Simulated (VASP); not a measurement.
Here is a VASP 6.6.1 calculation.

Contents of INCAR:

```
  PREC = Accurate
  ENCUT = 400
  EDIFF = 1E-6
  ISMEAR = 0
  SIGMA = 0.05
  LREAL = F
  LASPH = T
  NELM = 120
  ALGO = Normal
  ISIF = 2
  LWAVE = F
  LCHARG = F
  LDIPOL = T
  IDIPOL = 3
  DIPOL = 0.5 0.5 0.390
  GGA = PE
  IVDW = 12
  NBANDS = 26
  GGA_COMPAT = F
  NELMDL = -8
```

File KPOINTS:

```
regular mesh
0
Gamma
  6 6 1
```

POSCAR

```
GaSb
1.0
    4.3491655765      0.0000000000      0.0000000000
   -2.1745827882      3.7664878745      0.0000000000
    0.0000000000      0.0000000000     18.9102903910
Ga Sb
2 2
Direct
    0.3333333333      0.6666666667      0.2752546411
    0.8888888889      1.2222222222      0.5425770932
    0.6666666667      0.3333333333      0.2379656741
    1.2222222222      0.8888888889      0.5052881261
```

Potentials or basis: VASP PAW PBE potentials, release 64 (Ga_d, Sb).

Command:

```console
$ cat potpaw_PBE.64/Ga_d/POTCAR potpaw_PBE.64/Sb/POTCAR > POTCAR
$ mpirun -np 1 vasp_std > vasp.out
```

Question: Estimate the band gap on the k mesh.

Answer: 0.38 eV.

Question: Estimate the largest force.

Answer: 0.137 eV/Å.

Forces on the atoms (eV/Å):
```
Ga  -0.011  0.006  0.118
Ga  -0.006  0.009 -0.003
Sb  -0.001  0.009  0.019
Sb   0.019 -0.024 -0.134
```

Caveat: the cell differs from its parent crystal (layers slid over each other); semilocal functionals underestimate gaps, and a narrow one can read as zero; spin-orbit coupling is left out, which moves the levels of the heavy elements.

Run time: the PBE+D3(BJ) single point behind this (4 atoms in its input) took 2.3 min of wall time on one MPI rank of Intel Xeon Platinum 8488C (Sapphire Rapids). The host was shared with other jobs, which can slow a run.
